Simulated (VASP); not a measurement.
Write the native input for VASP 6.6.1 that does the following.

| Property | Result |
| --- | --- |
| Task | single point |
| Functional | PBEsol |
| Potentials or basis | VASP PAW PBE potentials, release 64 (Al, Cu) |
| Cutoff | 520 eV |
| k mesh | 18 × 18 × 6 |
| Occupations | gaussian, width 0.15 eV |
| Spin | no spin polarisation |
| Dipole correction | no |
| Further INCAR settings | ALGO = Fast; EDIFF = 1e-06; NBANDS = 18 |

The structure of Al3Cu lies in POSCAR:

```
Al3Cu
1.0
    2.7796830098      0.0000000000      0.0000000000
    0.0000000000      2.7796830098      0.0000000000
    0.0000000000      0.0000000000      7.6029571177
Al Cu
3 1
Direct
    0.0000000000      0.0000000000      0.4934236115
    0.5000000000      0.5000000000      0.2141120321
    0.5000000000      0.5000000000      0.7727351909
    0.0000000000      0.0000000000      0.0000000000
```

This cell differs from its parent crystal: all Al atoms moved +0.050 Å, as atom 1 towards its neighbour atom 4 (Cu) at 3.801 Å.

One way to write it, as run:

INCAR

```
ALGO = Fast ; EDIFF = 1E-6
ENCUT = 520 ; GGA = PS
ISIF = 2 ; ISMEAR = 0
LASPH = T ; LCHARG = F
LREAL = F ; LWAVE = F
NBANDS = 18 ; NELM = 80
PREC = Accurate ; SIGMA = 0.15
```

KPOINTS

```
k-points
0
Gamma
  18 18 6
```

Potentials or basis: VASP PAW PBE potentials, release 64 (Al, Cu).

Command:

```sh
$ cat potpaw_PBE.64/Al/POTCAR potpaw_PBE.64/Cu/POTCAR > POTCAR
$ mpirun -np 1 vasp_std > vasp.out
```

Results of the run:

- Pressure: 0.2 GPa
- Largest force: 0.303 eV/Å
- Band gap on the k mesh: zero (bands 10 and 11 overlap by 6.07 eV)

Caveat: the cell differs from its parent crystal (all Al atoms moved +0.050 Å, as atom 1 towards its neighbour atom 4 (Cu) at 3.801 Å); the PAW data sets were made with another functional, which shifts forces and pressure a little.

It took 4 min on 1 thread of Intel(R) Xeon(R) Platinum 8259CL CPU @ 2.50GHz (Skylake/Cascade Lake), on a shared host, peak memory 0.34 GiB.
